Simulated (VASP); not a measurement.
Write the native input for VASP 6.6.1 that does the following.

```
Task                   : relaxation of the atoms
Functional             : LDA
Potentials or basis    : VASP PAW LDA potentials, release 64 (Sn_d, Te)
Cutoff                 : 450 eV
k mesh                 : 8 × 8 × 8
Occupations            : gaussian, width 0.01 eV
Spin                   : no spin polarisation
Dipole correction      : no
Further INCAR settings : ALGO = Normal; EDIFF = 1e-07; IBRION = 2; EDIFFG = -0.002; NSW = 60
```

The structure of SnTe lies in POSCAR:

```
SnTe
1.0
    0.0000000000      3.0868184064      3.1367063806
    3.0868184064      0.0000000000      3.1367063806
    3.0868184064      3.0868184064      0.0000000000
Sn Te
1 1
Direct
    0.0000000000      0.0000000000      0.0000000000
    0.5000000000      0.5000000000      0.5000000000
```

This cell differs from its parent crystal: strained cell.

The input as run:

INCAR

```
SYSTEM = SnTe
ALGO = Normal
EDIFF = 1E-7
EDIFFG = -0.002
ENCUT = 450
GGA_COMPAT = .FALSE.
IBRION = 2
ISIF = 2
ISMEAR = 0
LASPH = .TRUE.
LCHARG = .FALSE.
LREAL = .FALSE.
LWAVE = .FALSE.
NELM = 120
NELMIN = 4
NSW = 60
PREC = Accurate
SIGMA = 0.01
```

KPOINTS

```
k-points
0
G
  8 8 8
  0 0 0
```

Potentials or basis: VASP PAW LDA potentials, release 64 (Sn_d, Te).

The run is started by

```sh
$ cat potpaw_LDA.64/Sn_d/POTCAR potpaw_LDA.64/Te/POTCAR > POTCAR
$ mpirun -np 1 vasp_std > vasp.out
```

Results of the run:

The pressure after relaxing is 0.9 GPa and the band gap on the k mesh is 0.27 eV.

Caveat: the cell differs from its parent crystal (strained cell); semilocal functionals underestimate gaps, and a narrow one can read as zero; spin-orbit coupling is left out, which moves the levels of the heavy elements.

Wall time 55 s on 1 thread of Oxide Virtual Turin-like Processor, with other jobs on the host, peak memory 0.14 GiB.
